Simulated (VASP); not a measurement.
**MgO2: relaxation of cell and atoms with PBE**

The system is MgO2.

```xyz
6
Lattice="-2.2358 2.2358 2.5899 2.2358 -2.2358 2.5899 2.2358 2.2358 -2.5899" Properties=species:S:1:pos:R:3 pbc="T T T"
Mg    0.0000    0.0000    1.2950
Mg    0.0000    0.0000    3.8849
O     2.7505    0.5147    0.0000
O     1.7211    0.5147    2.5899
O    -0.5147    1.7211    2.5899
O     0.5147    1.7211    0.0000
```

* Program: VASP 6.6.1
* Task: relaxation of cell and atoms
* Functional: PBE
* Potentials or basis: VASP PAW PBE potentials, release 64 (Mg_sv, O)
* Cutoff: 840 eV
* k mesh: 6 × 6 × 6
* Occupations: gaussian, width 0.1 eV
* Spin: no spin polarisation
* Target pressure: 93.5 GPa
* Dipole correction: no
* Further INCAR settings: ALGO = Normal; EDIFF = 1e-07; IBRION = 2; EDIFFG = -0.05; NSW = 80; ISIF = 3

The relaxed volume is 6.43 Å³/atom, the relaxed cell is a = 3.710 Å, b = 3.710 Å, c = 3.710 Å, α = 114.33°, β = 114.33°, γ = 100.14° and the space group after relaxing (to 0.1 Å) is I4/mcm (No. 140). The energy change on relaxing (the run minimises the enthalpy) is +513.6 meV/atom and the ionic steps are 11. The pressure after relaxing is 93.4 GPa. The largest force after relaxing is 0.026 eV/Å and the band gap on the k mesh is 3.70 eV (least direct gap 4.61 eV).

Forces on the atoms (eV/Å):
```
Mg   0.000  0.000  0.000
Mg   0.000  0.000  0.000
O   -0.018 -0.018  0.000
O    0.018 -0.018  0.000
O    0.018  0.018  0.000
O   -0.018  0.018  0.000
```

Stress tensor (GPa, compression positive):
```
93.22  0.00  0.00
 0.00 93.22  0.00
 0.00  0.00 93.88
```

Step by step:
```
step  energy change (eV)  largest force (eV/Å)  pressure (GPa)  volume (Å³)
   1              0.0000                1.0931            5.78        51.79
   2             30.0795                7.2022          660.58        23.79
   3              2.3449                3.4065           76.55        40.52
   4              2.9145                3.6200           89.32        39.37
   5              3.2903                3.7489           97.56        38.70
   6              6.1038                4.5065          129.83        36.20
   7              3.3922                0.0964           99.97        38.04
   8              3.3844                0.1575           99.86        38.05
   9              2.7398                0.0594           85.89        39.16
  10              3.0779                0.0549           93.25        38.56
  11              3.0817                0.0259           93.44        38.55
```

Final structure:
```yaml
crystal:
  lattice:
    - [-2.01175, 2.01175, 2.38147]
    - [2.01175, -2.01175, 2.38147]
    - [2.01175, 2.01175, -2.38147]
  atoms:
    - { symbol: Mg, position: [0.25000, 0.25000, 0.00000] }
    - { symbol: Mg, position: [0.75000, 0.75000, 0.00000] }
    - { symbol: O, position: [0.12433, 0.62433, 0.74866] }
    - { symbol: O, position: [0.62433, 0.87567, 0.50000] }
    - { symbol: O, position: [0.87567, 0.37567, 0.25134] }
    - { symbol: O, position: [0.37567, 0.12433, 0.50000] }
```

Levels at points of the mesh, in eV from the valence-band top:
| k point | band 19 | band 20 | band 21 | band 22 | band 23 | band 24 | band 25 | band 26 |
| --- | --- | --- | --- | --- | --- | --- | --- | --- |
| (0.00, 0.00, 0.00) | -4.65 | -3.78 | -3.78 | -0.50 | 5.08 | 5.08 | 8.16 | 11.50 |
| (0.50, 0.00, 0.00) | -2.78 | -2.78 | -2.32 | -2.32 | 3.78 | 3.78 | 10.96 | 10.96 |
| (0.50, 0.50, 0.00) | -4.31 | -2.79 | -2.51 | -1.59 | 4.42 | 4.82 | 10.53 | 10.60 |
| (0.50, 0.50, 0.50) | -4.06 | -1.62 | -1.62 | 0.00 | 4.84 | 4.84 | 12.20 | 13.06 |

Run time: 20 min on 1 thread of AMD EPYC 7571, on a shared host, peak memory 0.25 GiB.

Caveat: the cell is relaxed towards a set pressure, so the run minimises the enthalpy, not the energy; the volume moved by over 15 % at a fixed basis, so the end points are rough; the relaxation stopped at a loose force limit of 0.05 eV/Å, so its end isn't a converged minimum. A k mesh can miss the band edges.
